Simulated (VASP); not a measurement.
# Ti2Co (Fd-3m) in VASP: a series of runs

Runs on Ti2Co. Level: LDA. Tasks: single point, relaxation of cell and atoms.

Program: VASP 6.6.1. These are calculated values, not measurements. Logs are shortened: lines on timing, memory, paths and dates and some standing lists are left out, and cuts for length are marked.

## 1. The cell of the first run

Symmetry: Fd-3m, No. 227, cubic system. Conventional cell: a = 6.869 Å, b = 6.869 Å, c = 6.869 Å, α = 90.00°, β = 90.00°, γ = 90.00°. Ti (site symmetry -3m) has 6 Ti at 2.43 Å and 6 Co at 2.85 Å within 3.2 Å. Within 3.8 Å of Co (site symmetry -43m) lie 12 Ti at 2.85 Å and 4 Co at 2.97 Å.

## 2. Single point, LDA, collinear spin, ferromagnetic start

File INCAR:

```
SYSTEM = Ti2Co
PREC = Accurate
ENCUT = 520
EDIFF = 1E-6
ISMEAR = 0
SIGMA = 0.2
LREAL = .FALSE.
LASPH = .TRUE.
NELM = 150
ALGO = Fast
ISIF = 2
LWAVE = .FALSE.
LCHARG = .FALSE.
ISPIN = 2
MAGMOM = 0 0 0 0 0.65 0.65
LORBIT = 11
LMAXMIX = 4
GGA = CA
NBANDS = 46
```

File KPOINTS:

```
Automatic mesh
0
G
  10 10 10
  0 0 0
```

File POSCAR:

```
Ti2Co
1.0
    0.0000000000      3.4342545327      3.4342545327
    3.4342545327      0.0000000000      3.4342545327
    3.4342545327      3.4342545327      0.0000000000
Ti Co
4 2
Direct
    0.1250000000      0.1250000000      0.1250000000
    0.6250000000      0.1250000000      0.1250000000
    0.1250000000      0.1250000000      0.6250000000
    0.1250000000      0.6250000000      0.1250000000
    0.5000000000      0.5000000000      0.5000000000
    0.7500000000      0.7500000000      0.7500000000
```

Potentials or basis: VASP PAW LDA potentials, release 64 (Ti_sv, Co).

Launch:

```bash
> cat potpaw_LDA.64/Ti_sv/POTCAR potpaw_LDA.64/Co/POTCAR > POTCAR
> mpirun -np 1 vasp_std > vasp.out
```

OUTCAR:

```text
SYSTEM = Ti2Co
   PREC = Accurate
   ENCUT = 520
   EDIFF = 1E-6
   ISMEAR = 0
   LREAL = .FALSE.
   LASPH = .TRUE.
   NELM = 150
   ISIF = 2
   ISPIN = 2
   LORBIT = 11
   GGA = CA

 ion  position               nearest neighbor table
   1  0.125  0.125  0.125-   2 2.43   3 2.43   4 2.43   3 2.43   4 2.43   2 2.43   6 2.85   5 2.85
                             6 2.85   5 2.85   6 2.85   5 2.85
   2  0.625  0.125  0.125-   1 2.43   3 2.43   4 2.43   1 2.43   3 2.43   4 2.43   5 2.85   6 2.85
                             5 2.85   6 2.85   6 2.85   5 2.85
   3  0.125  0.125  0.625-   1 2.43   1 2.43   2 2.43   4 2.43   4 2.43   2 2.43   6 2.85   5 2.85
                             6 2.85   5 2.85   6 2.85   5 2.85
   4  0.125  0.625  0.125-   1 2.43   3 2.43   1 2.43   2 2.43   3 2.43   2 2.43   6 2.85   5 2.85
                             6 2.85   5 2.85   6 2.85   5 2.85
   5  0.500  0.500  0.500-   3 2.85   3 2.85   4 2.85   1 2.85   2 2.85   1 2.85   1 2.85   2 2.85
                             4 2.85   2 2.85   3 2.85   4 2.85   6 2.97   6 2.97   6 2.97   6 2.97
   6  0.750  0.750  0.750-   3 2.85   3 2.85   4 2.85   1 2.85   2 2.85   1 2.85   1 2.85   2 2.85
                             4 2.85   2 2.85   3 2.85   4 2.85   5 2.97   5 2.97   5 2.97   5 2.97

  LATTYP: Found a face centered cubic cell.
 ALAT       =     6.8685090654

  Lattice vectors:

 A1 = (   0.0000000000,   3.4342545327,   3.4342545327)
 A2 = (   3.4342545327,   0.0000000000,   3.4342545327)
 A3 = (   3.4342545327,   3.4342545327,   0.0000000000)

Analysis of symmetry for initial positions (statically):
=====================================================================
 Subroutine PRICEL returns:
 Original cell was already a primitive cell.

 Routine SETGRP: Setting up the symmetry group for a
 face centered cubic supercell.

 Subroutine GETGRP returns: Found 48 space group operations
 (whereof 24 operations were pure point group operations)
 out of a pool of 48 trial point group operations.

The static configuration has the point symmetry T_d .
 The point group associated with its full space group is O_h .

Analysis of symmetry for dynamics (positions and initial velocities):
=====================================================================
 Subroutine PRICEL returns:
 Original cell was already a primitive cell.

 Routine SETGRP: Setting up the symmetry group for a
 face centered cubic supercell.

 Subroutine GETGRP returns: Found 48 space group operations
 (whereof 24 operations were pure point group operations)
 out of a pool of 48 trial point group operations.

The dynamic configuration has the point symmetry T_d .
 The point group associated with its full space group is O_h .

Analysis of structural, dynamic, and magnetic symmetry:
=====================================================================
 Subroutine PRICEL returns:
 Original cell was already a primitive cell.

 Routine SETGRP: Setting up the symmetry group for a
 face centered cubic supercell.

 Subroutine GETGRP returns: Found 48 space group operations
 (whereof 24 operations were pure point group operations)
 out of a pool of 48 trial point group operations.

The overall configuration has the point symmetry T_d .
 The point group associated with its full space group is O_h .

 Subroutine INISYM returns: Found 48 space group operations
 (whereof 24 operations are pure point group operations),
 and found     1 'primitive' translations

----------------------------------------------------------------------------------------

                                     Primitive cell

  volume of cell :      81.0079

  direct lattice vectors                    reciprocal lattice vectors
     0.000000000  3.434254533  3.434254533    -0.145592004  0.145592004  0.145592004
     3.434254533  0.000000000  3.434254533     0.145592004 -0.145592004  0.145592004
     3.434254533  3.434254533  0.000000000     0.145592004  0.145592004 -0.145592004

  length of vectors
     4.856769337  4.856769337  4.856769337     0.252172748  0.252172748  0.252172748

  position of ions in fractional coordinates (direct lattice)
     0.125000000  0.125000000  0.125000000
     0.625000000  0.125000000  0.125000000
     0.125000000  0.125000000  0.625000000
     0.125000000  0.625000000  0.125000000
     0.500000000  0.500000000  0.500000000
     0.750000000  0.750000000  0.750000000

  ion indices of the primitive-cell ions
   primitive index   ion index
                 1           1
                 2           2
                 3           3
                 4           4
                 5           5
                 6           6

----------------------------------------------------------------------------------------

 KPOINTS: Automatic mesh

Automatic generation of k-mesh.
 Grid dimensions read from file:
 generate k-points for:   10   10   10

 Generating k-lattice:

  Cartesian coordinates                     Fractional coordinates (reciprocal lattice)
    -0.014559200  0.014559200  0.014559200     0.100000000  0.000000000  0.000000000
     0.014559200 -0.014559200  0.014559200     0.000000000  0.100000000  0.000000000
     0.014559200  0.014559200 -0.014559200     0.000000000  0.000000000  0.100000000

  Length of vectors
     0.025217275  0.025217275  0.025217275

  Shift w.r.t. Gamma in fractional coordinates (k-lattice)
     0.000000000  0.000000000  0.000000000

 Subroutine IBZKPT returns following result:
 ===========================================

 Found     47 irreducible k-points:

 Following reciprocal coordinates:
            Coordinates               Weight
  0.000000  0.000000  0.000000      1.000000
  0.100000  0.000000  0.000000      8.000000
  0.200000  0.000000  0.000000      8.000000
  0.300000  0.000000  0.000000      8.000000
  0.400000  0.000000  0.000000      8.000000
  0.500000  0.000000  0.000000      4.000000
[... 16 lines left out ...]
  0.300000  0.300000  0.000000      6.000000
  0.400000  0.300000  0.000000     24.000000
 [... further k-points ...]
   k-points           NKPTS =     47   k-points in BZ     NKDIM =     47   number of bands    NBANDS=     46
   number of dos      NEDOS =    301   number of ions     NIONS =      6
   total plane-waves  NPLWV =  46656
   dimension x,y,z NGX =    36 NGY =   36 NGZ =   36
   dimension x,y,z NGXF=    72 NGYF=   72 NGZF=   72
   ions per type =               4   2
   NGX,Y,Z   is equivalent  to a cutoff of  12.32, 12.32, 12.32 a.u.
   NGXF,Y,Z  is equivalent  to a cutoff of  24.65, 24.65, 24.65 a.u.
 SYSTEM =  Ti2Co
   PREC   = accura    normal or accurate (medium, high low for compatibility)
   ISTART =      0    job   : 0-new  1-cont  2-samecut
   ICHARG =      2    charge: 1-file 2-atom 10-const
   ISPIN  =      2    spin polarized calculation?
   LNONCOLLINEAR =      F non collinear calculations
   LSORBIT =      F    spin-orbit coupling
   LASPH  =      T    aspherical Exc in radial PAW
   ENCUT  =  520.0 eV  38.22 Ry    6.18 a.u.   9.03  9.03  9.03*2*pi/ulx,y,z
   NELM   =    150;   NELMIN=  2; NELMDL= -5     # of ELM steps
   EDIFF  = 0.1E-05   stopping-criterion for ELM
   LREAL  =      F    real-space projection
   EDIFFG = 0.1E-04   stopping-criterion for IOM
   NSW    =      0    number of steps for IOM
   IBRION =     -1    ionic relax: 0-MD 1-quasi-New 2-CG
   NFREE  =      0    steps in history (QN), initial steepest desc. (CG)
   ISIF   =      2    stress and relaxation
   ISYM   =      2    0-nonsym 1-usesym 2-fastsym
   POTIM  = 0.5000    time-step for ionic-motion
   TEBEG  =    0.0;   TEEND  =   0.0 temperature during run
   PSTRESS=    0.0 pullay stress
   NELECT =      66.0000    total number of electrons
   NUPDOWN=      -1.0000    fix difference up-down
   EMIN   =  10.00;   EMAX   =-10.00  energy-range for DOS
   EFERMI =   0.00;   METHOD = LEGACY
   ISMEAR =     0;   SIGMA  =   0.20  broadening in eV -4-tet -1-fermi 0-gaus
   EFERMI_NEDOS =   21; number of points for ismear=-14 and -15
   IALGO  =     68    algorithm
   IMIX   =      4    mixing-type and parameters
     AMIX     =   0.40;   BMIX     =  1.00
     AMIX_MAG =   1.60;   BMIX_MAG =  1.00
  volume/ion in A,a.u.               =      13.50        91.11
  Fermi-wavevector in a.u.,A,eV,Ry     =   1.529022  2.889432 31.809163  2.337908
  Thomas-Fermi vector in A             =   2.636700
   LORBIT       =     11    0 simple, 1 ext, 2 COOP (PROOUT), +10 PAW based schemes
   GGA     = CA    functional components
   LHFCALC =     F    Hartree Fock is set to
   AEXX    =    0.0000 exact exchange contribution
   IVDW    =     0    specifies the selected vdW correction
   LEPSILON=     F    determine dielectric tensor
   LRPA    =     F    only Hartree local field effects (RPA)
 spin polarized calculation
 RMM-DIIS sequential band-by-band and
 Gauss-broadening in eV      SIGMA  =   0.20
  energy-cutoff  :      520.00
  volume of cell :       81.01
 maximum number of plane-waves:      2200
   NGX = 19   NGY = 19   NGZ = 19

 number of electron      65.9999976 magnetization       0.6074134

 Free energy of the ion-electron system (eV)
  ---------------------------------------------------
  ext. energy  EPLUGINS =         0.00000000
  ---------------------------------------------------
  free energy    TOTEN  =       -48.23418757 eV

  energy without entropy =      -48.02334722  energy(sigma->0) =      -48.12876739

 E-fermi :   9.1719     XC(G=0): -12.8293

 val. band max:        9.1706216565   @ k =  -0.2000   0.1000   0.0000
 cond. band min:       9.1727941363   @ k =   0.2000   0.2000   0.0000
 fundamental gap:      0.0021724799
 Fermi energy:         9.1719297092

 spin component 1

 k-point     1 :       0.0000    0.0000    0.0000
  band No.  band energies     occupation
      1     -46.4904      1.00000
      2     -45.8879      1.00000
      3     -45.8879      1.00000
      4     -45.8879      1.00000
      5     -24.6894      1.00000
      6     -23.4463      1.00000
[... 37 lines left out ...]
     44      13.5698      0.00000
     45      13.5802      0.00000
[... 1063 lines left out ...]
      5     -24.1036      1.00000
      6     -23.5026      1.00000
[... 37 lines left out ...]
     44      12.4289      0.00000
     45      13.0737      0.00000

 [... further k-points ...]

 spin component 2

 k-point     1 :       0.0000    0.0000    0.0000
  band No.  band energies     occupation
      1     -46.4805      1.00000
      2     -45.8784      1.00000
      3     -45.8784      1.00000
      4     -45.8784      1.00000
      5     -24.6696      1.00000
      6     -23.4378      1.00000
[... 37 lines left out ...]
     44      13.6386      0.00000
     45      13.6453      0.00000
[... 1063 lines left out ...]
      5     -24.0845      1.00000
      6     -23.4908      1.00000
[... 37 lines left out ...]
     44      12.4677      0.00000
     45      13.0900      0.00000

 [... further k-points ...]

 [bands above 45 left out]

------------------------ aborting loop because EDIFF is reached ----------------------------------------

  FORCE on cell =-STRESS in cart. coord.  units (eV):
  Direction    XX          YY          ZZ          XY          YZ          ZX
  --------------------------------------------------------------------------------------
  -------------------------------------------------------------------------------------
  Total        0.0061136      0.0061136      0.0061136      0.0000000      0.0000000      0.0000000
  in kB        0.1209152      0.1209152      0.1209152      0.0000000      0.0000000      0.0000000
  external PRESSURE =       0.1209152 kB  Pullay stress =       0.0000000 kB

 VOLUME and BASIS-vectors are now :
 -----------------------------------------------------------------------------
  energy-cutoff  :      520.00
  volume of cell :       81.01
      direct lattice vectors                 reciprocal lattice vectors
     0.000000000  3.434254533  3.434254533    -0.145592004  0.145592004  0.145592004
     3.434254533  0.000000000  3.434254533     0.145592004 -0.145592004  0.145592004
     3.434254533  3.434254533  0.000000000     0.145592004  0.145592004 -0.145592004

 POSITION                                       TOTAL-FORCE (eV/Angst)
 -----------------------------------------------------------------------------------
      0.85856      0.85856      0.85856         0.000000      0.000000     -0.000000
      0.85856      2.57569      2.57569         0.000000      0.000000     -0.000000
      2.57569      2.57569      0.85856         0.000000      0.000000     -0.000000
      2.57569      0.85856      2.57569         0.000000      0.000000     -0.000000
      3.43425      3.43425      3.43425         0.000000      0.000000      0.000000
      5.15138      5.15138      5.15138        -0.000000     -0.000000     -0.000000
 -----------------------------------------------------------------------------------
    total drift:                                0.000000      0.000000      0.000000

  FREE ENERGIE OF THE ION-ELECTRON SYSTEM (eV)
  ---------------------------------------------------
  free  energy   TOTEN  =       -48.2341875680 eV

  energy  without entropy=      -48.0233472157  energy(sigma->0) =      -48.12876739

 total charge

# of ion       s       p       d       tot
------------------------------------------
    1        2.294   6.136   2.266  10.696
    2        2.294   6.136   2.266  10.696
    3        2.294   6.136   2.266  10.696
    4        2.294   6.136   2.266  10.696
    5        0.435   0.409   7.216   8.060
    6        0.435   0.409   7.216   8.060
--------------------------------------------------
tot         10.044  25.363  23.497  58.905

 magnetization (x)

# of ion       s       p       d       tot
------------------------------------------
    1       -0.000  -0.002   0.013   0.010
    2       -0.000  -0.002   0.013   0.010
    3       -0.000  -0.002   0.013   0.010
    4       -0.000  -0.002   0.013   0.010
    5        0.002  -0.001   0.296   0.297
    6        0.002  -0.001   0.296   0.297
--------------------------------------------------
tot          0.002  -0.012   0.646   0.636
```

It took 9.3 min on 1 thread of Intel Xeon 6975P-C (Granite Rapids), shared host; peak memory 0.35 GiB.

What came out:

```yaml
Free_energy: -48.2342 eV
Pressure: 0.0 GPa
Net_moment: 0.61 μB per cell
Site_moments: Ti +0.01; Co +0.30 μB
Valence_electrons_inside_the_program's_atomic_spheres: Ti 10.70; Co 8.06
```

Levels at points of the mesh, in eV from the Fermi level:
Spin up:
```tsv
k point	band 32	band 33	band 34	band 35	band 36	band 37
(0.00, 0.00, 0.00)	-0.03	-0.03	-0.03	0.00	0.00	3.72
(0.50, 0.00, 0.00)	-0.48	-0.08	-0.08	0.95	0.95	0.97
(0.50, 0.50, 0.00)	-0.44	0.29	0.29	0.58	0.58	1.48
```
Spin down:
```
           k point  band 31  band 32  band 33  band 34  band 35  band 36
(0.00, 0.00, 0.00)    -0.85     0.12     0.12     0.12     0.13     0.13
(0.50, 0.00, 0.00)    -0.42    -0.25    -0.06    -0.06     0.99     1.09
(0.50, 0.50, 0.00)    -0.21    -0.21     0.34     0.34     0.74     0.74
```

## 3. Single point, LDA, collinear spin, ferromagnetic start

File INCAR:

```
ALGO = Normal
EDIFF = 1E-6
ENCUT = 520
GGA = CA
ISIF = 2
ISMEAR = 0
ISPIN = 2
LASPH = T
LCHARG = F
LMAXMIX = 4
LORBIT = 11
LREAL = F
LWAVE = F
MAGMOM = 0 0 0 0 0.58 0.58
NBANDS = 46
NELM = 150
PREC = Accurate
SIGMA = 0.2
```

File KPOINTS:

```
k-points
0
Gamma
  10 10 10
```

POSCAR is that of step 2.

Potentials or basis: VASP PAW LDA potentials, release 64 (Ti_sv, Co).

Launch:

```bash
> cat potpaw_LDA.64/Ti_sv/POTCAR potpaw_LDA.64/Co/POTCAR > POTCAR
> mpirun -np 1 vasp_std > vasp.out
```

Run time: 4.3 min. Hardware: 1 thread of Intel Xeon 6975P-C (Granite Rapids), shared host; peak memory 0.35 GiB.

The run converged. Its results:

```
Free energy                                           : -48.2342 eV
Pressure                                              : -0.3 GPa
Net moment                                            : 0.52 μB per cell
Site moments                                          : Ti +0.01; Co +0.26 μB
Valence electrons inside the program's atomic spheres : Ti 10.70; Co 8.06
```

Levels at points of the mesh, in eV from the Fermi level:
Spin up:
```csv
k point,band 32,band 33,band 34,band 35,band 36,band 37
"(0.00, 0.00, 0.00)",-0.02,-0.02,-0.02,0.01,0.01,3.72
"(0.50, 0.00, 0.00)",-0.47,-0.08,-0.08,0.96,0.96,0.97
"(0.50, 0.50, 0.00)",-0.42,0.29,0.29,0.59,0.59,1.48
```
Spin down:
| k point | band 30 | band 31 | band 32 | band 33 | band 34 | band 35 | band 36 | band 37 |
| --- | --- | --- | --- | --- | --- | --- | --- | --- |
| (0.00, 0.00, 0.00) | -0.86 | -0.86 | 0.12 | 0.12 | 0.12 | 0.12 | 0.12 | 3.72 |
| (0.50, 0.00, 0.00) | -0.42 | -0.42 | -0.26 | -0.06 | -0.06 | 0.99 | 1.08 | 1.08 |
| (0.50, 0.50, 0.00) | -0.57 | -0.22 | -0.22 | 0.33 | 0.33 | 0.73 | 0.73 | 1.50 |

(Part 1 of 2 ends here.)
